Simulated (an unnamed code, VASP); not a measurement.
# One calculation of CdHg2Se3, two programs

```
Cd Hg Se
1.0
    -2.12498    2.12498    9.01553
     2.12498   -2.12498    9.01553
     2.12498    2.12498   -9.01553
Cd Hg Se
1 2 3
Direct
  0.50000 0.50000 0.00000
  0.83333 0.83333 0.00000
  0.16667 0.16667 0.00000
  0.25000 0.75000 0.50000
  0.58333 0.08333 0.50000
  0.91667 0.41667 0.50000
```

Alike in both runs: task relaxation of cell and atoms; functional PBE; k mesh 6 × 6 × 6; occupations gaussian, width 0.1 eV; no spin polarisation.

```csv
,VASP,unnamed code
version,VASP 6.6.1,unnamed code
potentials or method,"VASP PAW PBE potentials, release 64 (Cd, Hg, Se)","scalar-relativistic, plane waves, PAW"
plane-wave cutoff (eV),600,420
valence electrons in the cell,54,108
```

The unnamed code gave:

* gap on the k mesh at the Fermi level, each at its own relaxed structure (eV): none
* relaxed volume (Å³/atom): 30.56
* relaxed length of the cell vector where the two differ most in proportion (Å): 9.871

Question: What did VASP give for the same quantities?

Answer: gap on the k mesh at the Fermi level, each at its own relaxed structure (eV): none; relaxed volume (Å³/atom): 30.48; relaxed length of the cell vector where the two differ most in proportion (Å): 9.861.

A gap of «none» marks a metal or a gap that the smearing closes. VASP's potentials hold 54 valence electrons a cell and the unnamed code's 108, so a difference there can come from the potentials and not from the codes.

Spin-orbit coupling is off throughout.

How long it took:

- unnamed code: 60 s of wall time on 1 thread of an Intel Xeon 6975P-C (Granite Rapids), started by `dft run input.yaml --threads 1 --pin off --max-ram 2560MiB --backend cpu --events-out ev --progress --plain --runs-dir out`.

Each time is that of a single run on a host shared with other jobs, which can slow it. The unnamed code's time covers its whole relaxation, of 4 steps. The unnamed code was a development build.
